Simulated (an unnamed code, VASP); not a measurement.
**One calculation of ZnC2, two programs**

INCAR

```
SYSTEM = ZnC2
ALGO = Normal
EDIFF = 1E-6
EDIFFG = -0.05
ENCUT = 600
GGA = PE
IBRION = 2
ISIF = 3
ISMEAR = 0
LASPH = .TRUE.
LCHARG = .FALSE.
LREAL = .FALSE.
LWAVE = .FALSE.
NELM = 60
NSW = 100
PREC = Accurate
SIGMA = 0.1
```

File KPOINTS:

```
k-points
0
G
  8 8 8
  0 0 0
```

File POSCAR:

```
ZnC2
1.0
   -1.6795373205      1.6795373205      2.7803697618
    1.6795373205     -1.6795373205      2.7803697618
    1.6795373205      1.6795373205     -2.7803697618
Zn C
1 2
Direct
    0.0000000000      0.0000000000      0.0000000000
    0.5978927200      0.5978927200      0.0000000000
    0.4021072800      0.4021072800      0.0000000000
```

Input for the unnamed code:

```yaml
crystal:
  lattice:
    - [-1.6795373205, 1.6795373205, 2.7803697618]
    - [1.6795373205, -1.6795373205, 2.7803697618]
    - [1.6795373205, 1.6795373205, -2.7803697618]
  atoms:
    - { symbol: Zn, position: [0.0, 0.0, 0.0] }
    - { symbol: C, position: [0.59789272, 0.59789272, 0.0] }
    - { symbol: C, position: [0.40210728, 0.40210728, 0.0] }
basis:
  ecutwfc: 420
kpoints:
  mp_grid: { grid: [8, 8, 8] }
hamiltonian:
  xc: pbe
scf:
  occupations: { method: gaussian, width: 0.1 }
output:
  forces: true
  stress: true
  eigenvalues: true
relax:
  adjacent_minimum: "off"
  f_tol: 0.05
  max_steps: 80
  cell: { stress_tol: 0.5 }
```

Alike in both runs: task relaxation of cell and atoms; functional PBE; k mesh 8 × 8 × 8; occupations gaussian, width 0.1 eV; no spin polarisation.

|  | VASP | unnamed code |
| --- | --- | --- |
| version | VASP 6.6.1 | unnamed code |
| potentials or method | VASP PAW PBE potentials, release 64 (Zn, C), cutoff 600 eV | scalar-relativistic, plane waves, PAW |
| valence electrons in the cell | 20 | 20 |

The unnamed code gave:

| Item | Value |
| --- | --- |
| gap on the k mesh at the Fermi level, each at its own relaxed structure (eV) | 3.68 |
| relaxed volume (Å³/atom) | 15.01 |
| relaxed cell length with the largest relative difference (Å) | 3.909 |

Q: What did VASP give for the same quantities?

A: gap on the k mesh at the Fermi level, each at its own relaxed structure (eV): 3.68; relaxed volume (Å³/atom): 14.62; relaxed cell length with the largest relative difference (Å): 3.880.

Noted on VASP's run: the volume moved by over 15 %.
